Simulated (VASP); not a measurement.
Input of a VASP 6.6.1 run:

Contents of INCAR:

```
ALGO = Normal
EDIFF = 1E-6
ENCUT = 520
GGA = PE
ISIF = 2
ISMEAR = 0
LASPH = T
LCHARG = F
LREAL = Auto
LWAVE = F
NBANDS = 38
NELM = 80
PREC = Accurate
SIGMA = 0.2
```

The input KPOINTS:

```
k-points
0
Gamma
  3 3 3
```

Contents of POSCAR:

```
SiB2
1.0
    3.1995441766      1.8472576899      4.5157154089
   -3.1995441766      1.8472576899      4.5157154089
    0.0000000000     -3.6945153851      4.5157154067
Si B
5 10
Direct
    0.7332684858      0.7332684858      0.7332684858
    0.3414887419      0.3414887419      0.3414887419
    0.7217481218      0.1879415946      0.7217481218
    0.7217481218      0.7217481218      0.1879415946
    0.1879415946      0.7217481218      0.7217481218
    0.8757397934      0.3328462811      0.8757397934
    0.3328462811      0.8757397934      0.8757397934
    0.8757397934      0.8757397934      0.3328462811
    0.1367206868      0.6604207430      0.1367206868
    0.1367206868      0.1367206868      0.6604207430
    0.6604207430      0.1367206868      0.1367206868
    0.4948203982      0.4948203982      0.4948203982
    0.1808945772      0.1808945772      0.9190073971
    0.9190073971      0.1808945772      0.1808945772
    0.1808945772      0.9190073971      0.1808945772
```

Potentials or basis: VASP PAW PBE potentials, release 64 (Si, B).

Launch:

```bash
$ cat potpaw_PBE.64/Si/POTCAR potpaw_PBE.64/B/POTCAR > POTCAR
$ mpirun -np 1 vasp_std > vasp.out
```

Question: Predict the largest force.

Answer: 0.033 eV/Å.

Question: Estimate the pressure.

Answer: 0.2 GPa.

Stress tensor (GPa, compression positive):
```
0.13 0.00 0.00
0.00 0.13 0.00
0.00 0.00 0.31
```

Caveat: the k points lie up to 0.41 Å⁻¹ apart, too coarse for converged energies and pressures of a metal.

Time and hardware: the PBE single point behind this (15 atoms in its input) took 56 s on one MPI rank of Intel Xeon 8481C. The host was shared with other jobs, which can slow a run.
